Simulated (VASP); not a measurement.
Zr3WS2 (an interface model), 6 atoms in the cell. The cell holds layers of an interface, 6 atoms: a = 3.131 Å, b = 3.131 Å, c = 25.131 Å, α = 90.00°, β = 90.00°, γ = 120.00°. 

- Program: VASP 6.6.1
- Task: single point
- Functional: PBEsol
- Dispersion: D4
- Potentials or basis: VASP PAW PBE potentials, release 64 (Zr_sv, S, W_sv)
- Cutoff: 400 eV
- k mesh: 8 × 8 × 1
- Occupations: methfessel-paxton, width 0.1 eV
- Spin: no spin polarisation
- Dipole correction: yes
- Further INCAR settings: ALGO = Normal; EDIFF = 1e-06; NBANDS = 40; NELMDL = -8

Potentials or basis: VASP PAW PBE potentials, release 64 (Zr_sv, S, W_sv).

The run is started by

```console
$ cat potpaw_PBE.64/Zr_sv/POTCAR potpaw_PBE.64/S/POTCAR potpaw_PBE.64/W_sv/POTCAR > POTCAR
$ mpirun -np 1 vasp_std > vasp.out
```

Hardware: 1 thread of Intel(R) Xeon(R) Processor (Emerald Rapids) (shared host).

Task: How long does it take, and how much memory?

Result: Run time: 2.2 min on 1 thread of Intel(R) Xeon(R) Processor (Emerald Rapids), on a shared host, peak memory 0.27 GiB. Counts: scf iterations 37, k points 10.
